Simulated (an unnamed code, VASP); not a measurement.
# Two plane-wave programs on TiO2

```
O Ti
1.0
     7.57474    0.00000    0.00000
    -1.89369    5.14665    0.00000
     0.00000    0.00000   25.22436
O Ti
16 8
Direct
  0.15766 0.63063 0.31715
  0.65766 0.63063 0.31715
  0.29958 0.19832 0.35206
  0.79958 0.19832 0.35206
  0.47773 0.91090 0.37526
  0.97773 0.91090 0.37526
  0.11965 0.47860 0.41017
  0.61965 0.47860 0.41017
  0.22229 0.90016 0.45935
  0.72728 0.89942 0.45736
  0.36186 0.44985 0.48958
  0.86429 0.45485 0.49264
  0.54694 0.17815 0.52580
  0.04103 0.17482 0.52643
  0.19575 0.74652 0.55193
  0.67889 0.75003 0.55044
  0.06769 0.27077 0.34621
  0.56769 0.27077 0.34621
  0.20961 0.83846 0.38111
  0.70961 0.83846 0.38111
  0.13423 0.53343 0.49011
  0.62941 0.52562 0.49083
  0.26732 0.07307 0.52362
  0.76900 0.07170 0.51829
```

Alike in both runs: task single point; functional PBE; dispersion D3(BJ); k mesh 2 × 3 × 1; occupations gaussian, width 0.05 eV; no spin polarisation.

|  | VASP | unnamed code |
| --- | --- | --- |
| version | VASP 6.6.1 | unnamed code |
| potentials or method | VASP PAW PBE potentials, release 64 (O, Ti_sv) | scalar-relativistic, plane waves, PAW |
| plane-wave cutoff (eV) | 520 | 420 |
| valence electrons in the cell | 192 | 192 |

```tsv
	VASP	unnamed code	unnamed code less VASP
gap on the k mesh at the Fermi level (eV)	2.08	2.10	+0.020
least direct gap on the mesh (eV)	2.08	2.10	+0.020
rms of the force components (eV/Å)	1.006	1.019	+0.0133
```

The k mesh is coarse, so the values compare programs but aren't converged.

Run times:

|  | VASP | unnamed code |
| --- | --- | --- |
| wall time | not given | 13 s |
| run on | 1 core | 8 threads |
| processor | Intel Xeon 8259CL | Intel Xeon Platinum 8259CL (Skylake/Cascade Lake) |
| launch command | `mpirun -np 1 vasp_std > vasp.out` | `dft run input.yaml --threads 8 --pin off --max-ram 20480MiB --backend cpu --events-out ev --progress --plain --runs-dir out` |

Each run was timed once on a shared host, so it is rough. A time includes anything else that the run computed. The unnamed code was a development build. These times show the scale of the cost.
